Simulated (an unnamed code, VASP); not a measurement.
## Two plane-wave programs on HfC

Contents of INCAR:

```
ALGO = Normal
EDIFF = 1E-7
EDIFFG = -0.05
ENCUT = 600
GGA = CA
GGA_COMPAT = False
IBRION = 2
ISIF = 3
ISMEAR = 0
LASPH = True
LCHARG = False
LREAL = False
LWAVE = False
NELM = 120
NELMIN = 4
NSW = 100
PREC = Accurate
SIGMA = 0.1
```

The input KPOINTS:

```
k-points
0
Gamma
  8 8 8
```

POSCAR

```
HfC
1.0
    0.0000000000      2.3171388400      2.3171388400
    2.3171388400      0.0000000000      2.3171388400
    2.3171388400      2.3171388400      0.0000000000
Hf C
1 1
Direct
    0.0000000000      0.0000000000      0.0000000000
    0.5000000000      0.5000000000      0.5000000000
```

Input for the unnamed code:

```yaml
crystal:
  lattice:
    - [0.0, 2.31713884, 2.31713884]
    - [2.31713884, 0.0, 2.31713884]
    - [2.31713884, 2.31713884, 0.0]
  atoms:
    - { symbol: Hf, position: [0.0, 0.0, 0.0] }
    - { symbol: C, position: [0.5, 0.5, 0.5] }
basis:
  ecutwfc: 420
kpoints:
  mp_grid: { grid: [8, 8, 8] }
hamiltonian:
  xc: lda
  pseudopotentials: { kind: paw, paw: { folder: soft_1 } }
scf:
  occupations: { method: gaussian, width: 0.1 }
output:
  forces: true
  stress: true
  eigenvalues: true
relax:
  adjacent_minimum: "off"
  f_tol: 0.05
  max_steps: 80
  cell: { stress_tol: 0.5 }
```

Alike in both runs: task relaxation of cell and atoms; functional LDA; k mesh 8 × 8 × 8; occupations gaussian, width 0.1 eV; no spin polarisation.

```csv
,VASP,unnamed code
version,VASP 6.6.1,unnamed code
potentials or method,"VASP PAW LDA potentials, release 64 (Hf_pv, C), cutoff 600 eV","scalar-relativistic, plane waves, PAW"
valence electrons in the cell,14,30
```

|  | VASP | unnamed code | unnamed code less VASP |
| --- | --- | --- | --- |
| gap on the k mesh at the Fermi level, each at its own relaxed structure (eV) | none | none | - |
| relaxed volume (Å³/atom) | 11.99 | 11.95 | -0.033 |
| relaxed cell length with the largest relative difference (Å) | 3.236 | 3.233 | -0.0029 |

LDA's correlation is that of Perdew and Zunger in VASP and of Perdew and Wang (1992) in the unnamed code. A gap of «none» marks a metal or a gap that the smearing closes. VASP's potentials hold 14 valence electrons a cell and the unnamed code's 30, so a difference there can come from the potentials and not from the codes.

Neither program's run includes spin-orbit coupling.

Run times:

- unnamed code: 5.5 s of wall time on 2 threads of an Intel Xeon Platinum 8488C (Sapphire Rapids), started by `dft run input.yaml --threads 2 --pin off --max-ram 5120MiB --backend cpu --events-out ev --progress --plain --runs-dir out`.

Each run was timed once on a shared host, so it is rough. The unnamed code's time covers its whole relaxation, of 6 steps. The unnamed code was a development build. These times show the scale of the cost.
